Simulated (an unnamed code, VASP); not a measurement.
# Two plane-wave programs on PtS2

```xyz
3
Lattice="3.4371 0.0000 0.0000 -1.7185 2.9766 0.0000 0.0000 0.0000 32.0000" Properties=species:S:1:pos:R:3 pbc="T T T"
Pt    0.0000    0.0000   16.0000
S     0.0000    1.9844   17.4109
S     0.0000    1.9844   14.5891
```

Alike in both runs: functional PBE; dispersion D3(BJ); k mesh 9 × 9 × 1; occupations gaussian, width 0.1 eV; no spin polarisation.

The unnamed code relaxed the structure, and its values are those at the end. VASP's run is a single point on that final structure, the one shown.

```csv
,VASP,unnamed code
version,VASP 6.6.1,unnamed code
potentials or method,"VASP PAW PBE potentials, release 64 (Pt, S)","scalar-relativistic, plane waves, PAW"
plane-wave cutoff (eV),400,420
valence electrons in the cell,22,30
```

```csv
,VASP,unnamed code,unnamed code less VASP
gap on the k mesh at the Fermi level (eV),none,none,-
rms of the force components (eV/Å),0.020,0.000,-0.0202
```

A gap of «none» marks a metal or a gap that the smearing closes. VASP's potentials hold 22 valence electrons a cell and the unnamed code's 30, so a difference there can come from the potentials and not from the codes.

Spin-orbit coupling is off throughout.

Time and hardware:

- unnamed code: 81 s of wall time on 1 thread of an Arm Neoverse V2, started by `dft run input.yaml --threads 1 --pin off --max-ram 3072MiB --backend cpu --events-out ev --progress --plain --runs-dir out`.

Each time is that of a single run on a shared host, so it is rough. The unnamed code's time covers its whole relaxation, of 10 steps. The unnamed code was a development build. These times show the scale of the cost.
